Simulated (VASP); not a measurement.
Input of a VASP 6.6.1 run:

The input INCAR:

```
ALGO = Normal ; EDIFF = 1E-6
ENCUT = 520 ; GGA = PS
ISIF = 2 ; ISMEAR = 0
LASPH = T ; LCHARG = F
LREAL = F ; LWAVE = F
NBANDS = 33 ; NELM = 80
PREC = Accurate ; SIGMA = 0.1
```

Contents of KPOINTS:

```
k-points
0
Gamma
  12 12 12
```

POSCAR

```
TaN
1.0
    5.1789208687      0.0000000000      0.0000000000
   -2.5894604343      4.4850770365      0.0000000000
    0.0000000000      0.0000000000      2.9828771967
Ta N
3 3
Direct
    0.3333333333      0.6666666667      0.5000000000
    0.6666666667      0.3333333333      0.5000000000
    0.0000000000      0.0000000000      0.0000000000
    0.3934575981      0.0000000000      0.0000000000
    0.6065424019      0.6065424019      0.0000000000
    0.0000000000      0.3934575981      0.0000000000
```

Potentials or basis: VASP PAW PBE potentials, release 64 (Ta_pv, N).

Run with:

```console
$ cat potpaw_PBE.64/Ta_pv/POTCAR potpaw_PBE.64/N/POTCAR > POTCAR
$ mpirun -np 1 vasp_std > vasp.out
```

Problem. What does it give for the band gap on the k mesh?

Solution. Zero (bands 24 and 25 overlap by 2.79 eV).

Problem. Estimate the pressure.

Solution. -8.7 GPa.

Problem. What does it give for the largest force?

Solution. 0.019 eV/Å.

Stress tensor (GPa, compression positive):
```
 -4.06   0.00   0.00
  0.00  -4.06   0.00
  0.00   0.00 -18.08
```

Caveat: the cell differs from its parent crystal (strain along c alone, the other axes held: +3.0 %, then relaxed in part); the stress differs along the axes, from -18 to -4 GPa; the PAW data sets were made with another functional, which shifts forces and pressure a little; spin-orbit coupling is left out, which moves the levels of the heavy elements.

Time and hardware: the PBEsol single point behind this (6 atoms in its input) took 2.8 min on one MPI rank of AMD EPYC 9R45 (Zen 5). The host was shared, so the time is rough.
